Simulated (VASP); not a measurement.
A run of VASP 6.6.1:

POSCAR

```
Cs3Bi
1.0
    0.0000000000      4.6650722851      4.6650722851
    4.6650722851      0.0000000000      4.6650722851
    4.6650722851      4.6650722851      0.0000000000
Cs Bi
3 1
Direct
    0.2500000000      0.2500000000      0.2500000000
    0.7500000000      0.7500000000      0.7500000000
    0.5000000000      0.5000000000      0.5000000000
    0.0000000000      0.0000000000      0.0000000000
```

INCAR.step1

```
  ALGO = Normal
  EDIFF = 1E-4
  ENCUT = 520
  GGA = PE
  ISMEAR = 1
  LASPH = True
  LCHARG = False
  LREAL = False
  LWAVE = True
  NBANDS = 29
  NELM = 60
  PREC = Accurate
  SIGMA = 0.05
```

File INCAR.step2:

```
  ALGO = Normal
  EDIFF = 1E-6
  ENCUT = 520
  ISIF = 2
  ISMEAR = 1
  ISTART = 1
  LASPH = True
  LCHARG = False
  LMIXTAU = True
  LREAL = False
  LWAVE = False
  METAGGA = R2SCAN
  NBANDS = 29
  NELM = 60
  PREC = Accurate
  SIGMA = 0.05
```

KPOINTS

```
k-points
0
Gamma
  4 4 4
```

Potentials or basis: VASP PAW PBE potentials, release 64 (Cs_sv, Bi_d).

Run with:

```bash
$ cat potpaw_PBE.64/Cs_sv/POTCAR potpaw_PBE.64/Bi_d/POTCAR > POTCAR
$ cp INCAR.step1 INCAR
$ mpirun -np 1 vasp_std > vasp.out
$ cp INCAR.step2 INCAR
$ mpirun -np 1 vasp_std > vasp.out
```

Hardware: 1 thread of Intel(R) Xeon(R) 6975P-C (Granite Rapids), on a shared host.

Task: Estimate the wall time of this run.

Result: Run time: 2 min on 1 thread of Intel(R) Xeon(R) 6975P-C (Granite Rapids), with other jobs on the host, peak memory 0.41 GiB. Counts: k points 8.
